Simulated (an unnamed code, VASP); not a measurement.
# AlH7 in VASP and in the unnamed code

```
Al H
1.0
     2.59678    0.00628   -0.05036
    -0.05873    5.96178    3.81673
    -0.08495   -5.84366    3.64581
Al H
1 7
Direct
  0.55398 0.45007 0.44663
  0.50485 0.07680 0.82834
  0.38007 0.87316 0.19807
  0.50820 0.83603 0.09218
  0.37954 0.18013 0.86105
  0.04998 0.29965 0.48897
  0.04511 0.48367 0.28732
  0.57827 0.66215 0.65908
```

Change from the starting cell: cell x1, atoms moved at random (sigma 0.1 Å) and cell strained at random (1.5 %), then relaxed without symmetry.

Alike in both runs: functional PBE; k mesh 6 × 2 × 2; occupations gaussian, width 0.1 eV; no spin polarisation.

The unnamed code relaxed the structure, and its values are those at the end. VASP's run is a single point on that final structure, the one shown.

|  | VASP | unnamed code |
| --- | --- | --- |
| version | VASP 6.6.1 | unnamed code |
| potentials or method | VASP PAW PBE potentials, release 64 (Al, H) | scalar-relativistic, plane waves, PAW |
| plane-wave cutoff (eV) | 520 | 420 |
| valence electrons in the cell | 10 | 10 |

```tsv
	VASP	unnamed code	unnamed code less VASP
gap on the k mesh at the Fermi level (eV)	3.17	3.18	+0.011
least direct gap on the mesh (eV)	3.19	3.20	+0.011
pressure (GPa)	-0.1	0.0	+0.15
rms of the force components (eV/Å)	0.004	0.004	-0.0005
```

The k mesh is coarse, so the values compare programs but aren't converged.

Run times:

|  | VASP | unnamed code |
| --- | --- | --- |
| wall time | not given | 58 s |
| run on | 1 core | 1 thread |
| processor | Intel Xeon 6975P-C (Granite Rapids) | Arm Neoverse V2 |
| launch command | `mpirun -np 1 vasp_std > vasp.out` | `dft run input.yaml --threads 1 --pin off --max-ram 2560MiB --backend cpu --events-out ev --progress --plain --runs-dir out` |

Each run was timed once on a host shared with other jobs, which can slow it. The unnamed code's time covers its whole relaxation, of 29 steps. The unnamed code was a development build. These times show the scale of the cost.
